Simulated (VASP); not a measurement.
# NbH2 (Fm-3m) in VASP: single point with r2SCAN+D4

Aim: the single point of NbH2 with r2SCAN+D4.

Everything below comes from runs of VASP 6.6.1. Logs are shortened: lines on timing, memory, paths and dates and some standing lists are left out, and cuts for length are marked.

## 1. The cell of the first run

The structure is cubic, space group Fm-3m (No. 225). Conventional cell: a = 4.563 Å, b = 4.563 Å, c = 4.563 Å, α = 90.00°, β = 90.00°, γ = 90.00°. Within 2.6 Å of Nb (site symmetry m-3m) lie 8 H at 1.98 Å. H (site symmetry -43m) has 4 Nb at 1.98 Å and 6 H at 2.28 Å within 2.6 Å.

## 2. Single point, r2SCAN+D4

Contents of POSCAR:

```
NbH2
1.0
    0.0000000000      2.2815000000      2.2815000000
    2.2815000000      0.0000000000      2.2815000000
    2.2815000000      2.2815000000      0.0000000000
Nb H
1 2
Direct
    0.0000000000      0.0000000000      0.0000000000
    0.2500000000      0.2500000000      0.2500000000
    0.7500000000      0.7500000000      0.7500000000
```

Contents of INCAR.step1:

```
PREC = Accurate ; ENCUT = 550
ISMEAR = -1 ; SIGMA = 0.1
LREAL = F ; LASPH = T
NELM = 120 ; NBANDS = 14
GGA = PE ; ALGO = Normal
EDIFF = 1E-5 ; LWAVE = T
LCHARG = F ; GGA_COMPAT = F
```

Contents of INCAR.step2:

```
PREC = Accurate ; ENCUT = 550
EDIFF = 1E-6 ; ISMEAR = -1
SIGMA = 0.1 ; LREAL = F
LASPH = T ; NELM = 120
ALGO = Normal ; ISIF = 2
LWAVE = F ; LCHARG = F
METAGGA = R2SCAN ; LMIXTAU = T
IVDW = 13 ; VDW_S6 = 1.0
VDW_S8 = 0.6018749 ; VDW_A1 = 0.51559235
VDW_A2 = 5.77342911 ; NBANDS = 14
ISTART = 1 ; GGA_COMPAT = F
```

Contents of KPOINTS:

```
Automatic mesh
0
Gamma
  9 9 9
```

Potentials or basis: VASP PAW PBE potentials, release 64 (Nb_sv, H).

Command:

```sh
$ cat potpaw_PBE.64/Nb_sv/POTCAR potpaw_PBE.64/H/POTCAR > POTCAR
$ cp INCAR.step1 INCAR
$ mpirun -np 1 vasp_std > vasp.out
$ cp INCAR.step2 INCAR
$ mpirun -np 1 vasp_std > vasp.out
```

OUTCAR:

```text
PREC = Accurate
   ENCUT = 550
   EDIFF = 1E-6
   ISMEAR = -1
   LREAL = F
   LASPH = T
   NELM = 120
   ISIF = 2
   METAGGA = R2SCAN
   IVDW = 13
   ISTART = 1

 ion  position               nearest neighbor table
   1  0.000  0.000  0.000-
   2  0.250  0.250  0.250-
   3  0.750  0.750  0.750-

  LATTYP: Found a face centered cubic cell.
 ALAT       =     4.5630000000

  Lattice vectors:

 A1 = (   0.0000000000,   2.2815000000,   2.2815000000)
 A2 = (   2.2815000000,   0.0000000000,   2.2815000000)
 A3 = (   2.2815000000,   2.2815000000,   0.0000000000)

Analysis of symmetry for initial positions (statically):
=====================================================================
 Subroutine PRICEL returns:
 Original cell was already a primitive cell.

 Routine SETGRP: Setting up the symmetry group for a
 face centered cubic supercell.

 Subroutine GETGRP returns: Found 48 space group operations
 (whereof 48 operations were pure point group operations)
 out of a pool of 48 trial point group operations.

The static configuration has the point symmetry O_h .

Analysis of symmetry for dynamics (positions and initial velocities):
=====================================================================
 Subroutine PRICEL returns:
 Original cell was already a primitive cell.

 Routine SETGRP: Setting up the symmetry group for a
 face centered cubic supercell.

 Subroutine GETGRP returns: Found 48 space group operations
 (whereof 48 operations were pure point group operations)
 out of a pool of 48 trial point group operations.

The dynamic configuration has the point symmetry O_h .

 Subroutine INISYM returns: Found 48 space group operations
 (whereof 48 operations are pure point group operations),
 and found     1 'primitive' translations

----------------------------------------------------------------------------------------

                                     Primitive cell

  volume of cell :      23.7515

  direct lattice vectors                    reciprocal lattice vectors
     0.000000000  2.281500000  2.281500000    -0.219154065  0.219154065  0.219154065
     2.281500000  0.000000000  2.281500000     0.219154065 -0.219154065  0.219154065
     2.281500000  2.281500000  0.000000000     0.219154065  0.219154065 -0.219154065

  length of vectors
     3.226528243  3.226528243  3.226528243     0.379585976  0.379585976  0.379585976

  position of ions in fractional coordinates (direct lattice)
     0.000000000  0.000000000  0.000000000
     0.250000000  0.250000000  0.250000000
     0.750000000  0.750000000  0.750000000

  ion indices of the primitive-cell ions
   primitive index   ion index
                 1           1
                 2           2
                 3           3

----------------------------------------------------------------------------------------

 KPOINTS: Automatic mesh

Automatic generation of k-mesh.
 Grid dimensions read from file:
 generate k-points for:    9    9    9

 Generating k-lattice:

  Cartesian coordinates                     Fractional coordinates (reciprocal lattice)
    -0.024350452  0.024350452  0.024350452     0.111111111  0.000000000  0.000000000
     0.024350452 -0.024350452  0.024350452     0.000000000  0.111111111  0.000000000
     0.024350452  0.024350452 -0.024350452     0.000000000  0.000000000  0.111111111

  Length of vectors
     0.042176220  0.042176220  0.042176220

  Shift w.r.t. Gamma in fractional coordinates (k-lattice)
     0.000000000  0.000000000  0.000000000

 Subroutine IBZKPT returns following result:
 ===========================================

 Found     35 irreducible k-points:

 Following reciprocal coordinates:
            Coordinates               Weight
  0.000000  0.000000  0.000000      1.000000
  0.111111  0.000000  0.000000      8.000000
  0.222222  0.000000  0.000000      8.000000
  0.333333  0.000000  0.000000      8.000000
  0.444444  0.000000  0.000000      8.000000
  0.111111  0.111111  0.000000      6.000000
[... 16 lines left out ...]
 -0.333333  0.333333  0.000000     12.000000
  0.444444  0.444444  0.000000      6.000000
 [... further k-points ...]
   k-points           NKPTS =     35   k-points in BZ     NKDIM =     35   number of bands    NBANDS=     14
   number of dos      NEDOS =    301   number of ions     NIONS =      3
   total plane-waves  NPLWV =  21952
   dimension x,y,z NGX =    28 NGY =   28 NGZ =   28
   dimension x,y,z NGXF=    56 NGYF=   56 NGZF=   56
   ions per type =               1   2
   NGX,Y,Z   is equivalent  to a cutoff of  14.43, 14.43, 14.43 a.u.
   NGXF,Y,Z  is equivalent  to a cutoff of  28.85, 28.85, 28.85 a.u.
 SYSTEM =  unknown system
   PREC   = accura    normal or accurate (medium, high low for compatibility)
   ISTART =      1    job   : 0-new  1-cont  2-samecut
   ICHARG =      0    charge: 1-file 2-atom 10-const
   ISPIN  =      1    spin polarized calculation?
   LNONCOLLINEAR =      F non collinear calculations
   LSORBIT =      F    spin-orbit coupling
   LASPH  =      T    aspherical Exc in radial PAW
   ENCUT  =  550.0 eV  40.42 Ry    6.36 a.u.   6.17  6.17  6.17*2*pi/ulx,y,z
   NELM   =    120;   NELMIN=  2; NELMDL=  0     # of ELM steps
   EDIFF  = 0.1E-05   stopping-criterion for ELM
   LREAL  =      F    real-space projection
   EDIFFG = 0.1E-04   stopping-criterion for IOM
   NSW    =      0    number of steps for IOM
   IBRION =     -1    ionic relax: 0-MD 1-quasi-New 2-CG
   NFREE  =      0    steps in history (QN), initial steepest desc. (CG)
   ISIF   =      2    stress and relaxation
   ISYM   =      2    0-nonsym 1-usesym 2-fastsym
   POTIM  = 0.5000    time-step for ionic-motion
   TEBEG  =    0.0;   TEEND  =   0.0 temperature during run
   PSTRESS=    0.0 pullay stress
   NELECT =      15.0000    total number of electrons
   NUPDOWN=      -1.0000    fix difference up-down
   EMIN   =  10.00;   EMAX   =-10.00  energy-range for DOS
   EFERMI =   0.00;   METHOD = LEGACY
   ISMEAR =    -1;   SIGMA  =   0.10  broadening in eV -4-tet -1-fermi 0-gaus
   EFERMI_NEDOS =   21; number of points for ismear=-14 and -15
   IALGO  =     38    algorithm
   IMIX   =      4    mixing-type and parameters
     AMIX     =   0.40;   BMIX     =  1.00
     AMIX_MAG =   1.60;   BMIX_MAG =  1.00
  volume/ion in A,a.u.               =       7.92        53.43
  Fermi-wavevector in a.u.,A,eV,Ry     =   1.404564  2.654241 26.841563  1.972799
  Thomas-Fermi vector in A             =   2.527113
   LORBIT       =      0    0 simple, 1 ext, 2 COOP (PROOUT), +10 PAW based schemes
   METAGGA = R2SCAN    functional components
   LHFCALC =     F    Hartree Fock is set to
   AEXX    =    0.0000 exact exchange contribution
   IVDW    =    13    specifies the selected vdW correction
   LEPSILON=     F    determine dielectric tensor
   LRPA    =     F    only Hartree local field effects (RPA)
 non-spin polarized calculation
  energy-cutoff  :      550.00
  volume of cell :       23.75
 maximum number of plane-waves:       725
 NGX is ok and might be reduce to    28

 number of electron      15.0000000 magnetization

 Free energy of the ion-electron system (eV)
  ---------------------------------------------------
  ext. energy  EPLUGINS =         0.00000000
  ---------------------------------------------------
  free energy    TOTEN  =       -32.57969407 eV

  energy without entropy =      -32.54404613  energy(sigma->0) =      -32.56187010

 E-fermi :  10.0474     XC(G=0): -12.9390

 val. band max:        9.9671641217   @ k =  -0.4444   0.2222   0.0000
 cond. band min:      10.1400275176   @ k =   0.4444   0.2222   0.0000
 fundamental gap:      0.1728633959
 Fermi energy:        10.0473909726

 k-point     1 :       0.0000    0.0000    0.0000
  band No.  band energies     occupation
      1     -47.2757      2.00000
      2     -22.3205      2.00000
      3     -22.3205      2.00000
      4     -22.3205      2.00000
      5      -1.2786      2.00000
      6       8.5345      2.00000
      7       8.6705      2.00000
      8       8.6705      2.00000
      9       8.6705      2.00000
     10      11.3926      0.00000
     11      11.3926      0.00000
     12      22.8917      0.00000
     13      24.1487      0.00000
     14      24.1487      0.00000

 k-point     2 :       0.1111    0.0000    0.0000
  band No.  band energies     occupation
      1     -47.2650      2.00000
      2     -22.4094      2.00000
      3     -22.3311      2.00000
      4     -22.3311      2.00000
      5      -0.9346      2.00000
      6       6.4242      2.00000
      7       8.8394      1.99999
      8       8.8395      1.99999
      9      11.2003      0.00002
     10      11.2630      0.00001
     11      11.2630      0.00001
     12      20.8162      0.00000
     13      24.8209      0.00000
     14      24.8209      0.00000

 k-point     3 :       0.2222    0.0000    0.0000
  band No.  band energies     occupation
      1     -47.2377      2.00000
      2     -22.6292      2.00000
      3     -22.3580      2.00000
      4     -22.3580      2.00000
      5      -0.0571      2.00000
      6       4.8870      2.00000
      7       9.1067      1.99984
      8       9.1067      1.99984
      9      11.2403      0.00001
     10      11.2403      0.00001
     11      13.7755      0.00000
     12      19.0573      0.00000
     13      24.2555      0.00000
     14      26.5760      0.00000
[... 324 lines left out ...]
 k-point    23 :      -0.3333    0.3333    0.0000
  band No.  band energies     occupation
      1     -47.1604      2.00000
      2     -22.8134      2.00000
      3     -22.7998      2.00000
      4     -22.4784      2.00000
      5       2.5114      2.00000
      6       3.5584      2.00000
      7       7.0475      2.00000
      8      10.7866      0.00123
      9      11.8275      0.00000
     10      14.2223      0.00000
     11      15.7926      0.00000
     12      18.0215      0.00000
     13      20.2976      0.00000
     14      22.0861      0.00000

 k-point    24 :       0.4444    0.4444    0.0000
  band No.  band energies     occupation
      1     -47.1566      2.00000
      2     -23.0088      2.00000
      3     -22.5521      2.00000
      4     -22.5521      2.00000
      5       2.1114      2.00000
      6       4.0339      2.00000
      7       5.9885      2.00000
      8      12.7172      0.00000
      9      12.7172      0.00000
     10      12.9023      0.00000
     11      17.9990      0.00000
     12      17.9990      0.00000
     13      19.1121      0.00000
     14      20.1193      0.00000

 [... further k-points ...]

------------------------ aborting loop because EDIFF is reached ----------------------------------------

  DFT-D4 for vdW energy calculation

  Edisp (eV):   -0.26554

  FORCE on cell =-STRESS in cart. coord.  units (eV):
  Direction    XX          YY          ZZ          XY          YZ          ZX
  --------------------------------------------------------------------------------------
  -------------------------------------------------------------------------------------
  Total      -0.57982    -0.57982    -0.57982     0.00000     0.00000     0.00000
  in kB     -39.11222   -39.11222   -39.11222     0.00000     0.00000     0.00000
  external pressure =      -39.11 kB  Pullay stress =        0.00 kB

 VOLUME and BASIS-vectors are now :
 -----------------------------------------------------------------------------
  energy-cutoff  :      550.00
  volume of cell :       23.75
      direct lattice vectors                 reciprocal lattice vectors
     0.000000000  2.281500000  2.281500000    -0.219154065  0.219154065  0.219154065
     2.281500000  0.000000000  2.281500000     0.219154065 -0.219154065  0.219154065
     2.281500000  2.281500000  0.000000000     0.219154065  0.219154065 -0.219154065

 POSITION                                       TOTAL-FORCE (eV/Angst)
 -----------------------------------------------------------------------------------
      0.00000      0.00000      0.00000        -0.000000     -0.000000      0.000000
      1.14075      1.14075      1.14075        -0.000000      0.000000     -0.000000
      3.42225      3.42225      3.42225         0.000000      0.000000      0.000000
 -----------------------------------------------------------------------------------
    total drift:                               -0.000000     -0.000000      0.000000

  FREE ENERGIE OF THE ION-ELECTRON SYSTEM (eV)
  ---------------------------------------------------
  free  energy   TOTEN  =       -32.8452384794 eV

  energy  without entropy=      -32.8095905408  energy(sigma->0) =      -32.82741451
```

Run time: 80 s. Hardware: 1 thread of Intel Xeon 8481C, shared host; peak memory 0.17 GiB.

Results:

```
Free energy                : -32.8452 eV
Pressure                   : -3.9 GPa
Band gap on the k mesh     : zero (an odd number of electrons rules out a gap without spin polarisation)
Dispersion energy per atom : -0.089 eV
```

Caveat: the cell stands under tension; the PAW data sets were made with another functional, which shifts forces and pressure a little; an odd number of electrons without spin polarisation forces a metal; a magnetic or distorted state may lie lower.

The gap in the log of VASP goes by the Fermi energy; the results here count the filled bands.